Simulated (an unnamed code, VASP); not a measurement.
Fe: VASP beside the unnamed code

File POSCAR:

```
Fe
1.0
   -1.4135427549      1.4135427549      1.4135427549
    1.4135427549     -1.4135427549      1.4135427549
    1.4135427549      1.4135427549     -1.4135427549
Fe
1
Direct
    0.0000000000      0.0000000000      0.0000000000
```

INCAR.step1

```
PREC     = Accurate       # precision mode
ENCUT    = 520            # plane-wave cutoff, eV
EDIFF    = 1E-5           # SCF threshold, eV
ISMEAR   = -1             # smearing method
SIGMA    = 0.05           # smearing width, eV
LREAL    = F              # projectors in reciprocal space
LASPH    = T              # aspherical terms in the spheres
NELM     = 150            # most SCF steps
ALGO     = Normal         # electronic algorithm
ISIF     = 2              # what is computed and relaxed
LWAVE    = T              # write WAVECAR
ISPIN    = 2              # spin polarisation
MAGMOM   = 3              # initial moments
LORBIT   = 11             # projections on sites
LMAXMIX  = 4              # l up to which the mixer works
NBANDS   = 14             # bands
GGA      = PE             # functional
```

Contents of INCAR.step2:

```
PREC     = Accurate       # precision mode
ENCUT    = 520            # plane-wave cutoff, eV
EDIFF    = 1E-6           # SCF threshold, eV
ISMEAR   = -1             # smearing method
SIGMA    = 0.05           # smearing width, eV
LREAL    = F              # projectors in reciprocal space
LASPH    = T              # aspherical terms in the spheres
NELM     = 150            # most SCF steps
ALGO     = Normal         # electronic algorithm
ISIF     = 2              # what is computed and relaxed
LWAVE    = F              # write WAVECAR
LCHARG   = T              # write CHGCAR
ISPIN    = 2              # spin polarisation
MAGMOM   = 3              # initial moments
LORBIT   = 11             # projections on sites
LMAXMIX  = 4              # l up to which the mixer works
METAGGA  = R2SCAN         # meta-GGA
LHFCALC  = T              # exact exchange
AEXX     = 0.5            # exact-exchange fraction
LMIXTAU  = T            
PRECFOCK = Normal       
LELF     = T              # ELF
LVHAR    = T            
NBANDS   = 14             # bands
ISTART   = 1
```

The input KPOINTS:

```
regular mesh
0
Gamma
  7 7 7
```

File input.yaml:

```yaml
crystal:
  lattice:
    - [-1.4135427549, 1.4135427549, 1.4135427549]
    - [1.4135427549, -1.4135427549, 1.4135427549]
    - [1.4135427549, 1.4135427549, -1.4135427549]
  atoms:
    - { symbol: Fe, position: [0.0, 0.0, 0.0], spin: 3.0 }
hamiltonian:
  xc: r2scan50
  pseudopotentials: { kind: paw }
magnetization:
  spin_polarized: true
kpoints:
  mp_grid: { grid: [7, 7, 7] }
scf:
  occupations: { method: fermi_dirac, width: 0.05 }
output:
  forces: true
  stress: true
  eigenvalues: true
```

Alike in both runs: task single point; functional r2SCAN50; k mesh 7 × 7 × 7; occupations fermi-dirac, width 0.05 eV; collinear spin.

|  | VASP | unnamed code |
| --- | --- | --- |
| version | VASP 6.6.1 | unnamed code |
| potentials or method | VASP PAW PBE potentials, release 64 (Fe) | unnamed-code PAW |
| plane-wave cutoff (eV) | 520 | 500 |
| valence electrons in the cell | 8 | 16 |

VASP gave:

| Quantity | Value |
| --- | --- |
| gap on the k mesh at the Fermi level (eV) | none |
| pressure (GPa) | 21.8 |
| net moment per atom (μB) | 2.89 |
| size of the moment on the site where the two differ most (μB) | 2.97 |

Problem. Which values does the unnamed code return?

Solution. gap on the k mesh at the Fermi level (eV): none; pressure (GPa): 22.0; net moment per atom (μB): 2.89; size of the moment on the site where the two differ most (μB): 3.26.

VASP's potentials were made for PBE, not for r2SCAN50. Site moments also hang on the region over which each program counts them. A gap of «none» marks a metal or a gap that the smearing closes. VASP's potentials hold 8 valence electrons a cell and the unnamed code's 16, so a difference there can come from the potentials and not from the codes.

The k mesh is coarse, so the values compare programs but aren't converged. Noted on the unnamed code's run: the magnetic or orbital state may not be the lowest.

How long it took:

- unnamed code: 38 s of wall time on 2 threads of an Arm Neoverse V2, started by `dft run input.yaml --threads 2 --pin off --max-ram 5632MiB --backend cpu --events-out ev --progress --plain --runs-dir out`.

Each time is that of a single run on a host shared with other jobs, which can slow it. A run may also have computed things that aren't shown. The unnamed code was a development build. These times show the scale of the cost.
